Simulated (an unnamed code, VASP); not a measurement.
# Ba: VASP beside the unnamed code

Contents of INCAR:

```
SYSTEM = Ba
  AGGAC = 1.0
  AGGAX = 1.0
  ALDAC = 0.0
  ALDAX = 1.0
  ALGO = Normal
  EDIFF = 1E-6
  ENCUT = 520
  GGA = B5
  ISIF = 2
  ISMEAR = -1
  LASPH = .True.
  LCHARG = .False.
  LREAL = .False.
  LWAVE = .False.
  NBANDS = 11
  NELM = 100
  PREC = Accurate
  SIGMA = 0.1
```

File KPOINTS:

```
k-points
0
Gamma
  14 14 14
  0 0 0
```

The input POSCAR:

```
Ba
1.0
   -2.5850128072      2.5850128072      2.5850128072
    2.5850128072     -2.5850128072      2.5850128072
    2.5850128072      2.5850128072     -2.5850128072
Ba
1
Direct
    0.0000000000      0.0000000000      0.0000000000
```

Input for the unnamed code:

```yaml
crystal:
  lattice:
    - [-2.5850128072, 2.5850128072, 2.5850128072]
    - [2.5850128072, -2.5850128072, 2.5850128072]
    - [2.5850128072, 2.5850128072, -2.5850128072]
  atoms:
    - { symbol: Ba, position: [0.0, 0.0, 0.0] }
hamiltonian:
  xc: blyp
  pseudopotentials:
    kind: paw
    paw:
      Ba: "pseudopotentials/Ba.paw"
basis:
  ecutwfc: 420
  fft_grid_basis: typed
kpoints:
  mp_grid: { grid: [14, 14, 14], shift: [0, 0, 0] }
magnetization:
  spin_polarized: false
scf:
  occupations: { method: fermi_dirac, width: 0.1 }
output:
  stress: true
```

Alike in both runs: task single point; functional BLYP; k mesh 14 × 14 × 14; occupations fermi-dirac, width 0.1 eV; no spin polarisation.

|  | VASP | unnamed code |
| --- | --- | --- |
| version | VASP 6.6.1 | unnamed code |
| potentials or method | VASP PAW PBE potentials, release 64 (Ba_sv) | plane waves (420 eV) with PAW, scalar-relativistic |
| plane-wave cutoff (eV) | 520 | 420 |
| valence electrons in the cell | 10 | 10 |

```csv
,VASP,unnamed code,unnamed code less VASP
pressure (GPa),-0.3,-0.3,-0.03
```

VASP's potentials were made for PBE, not for BLYP.

Spin-orbit coupling is off throughout.
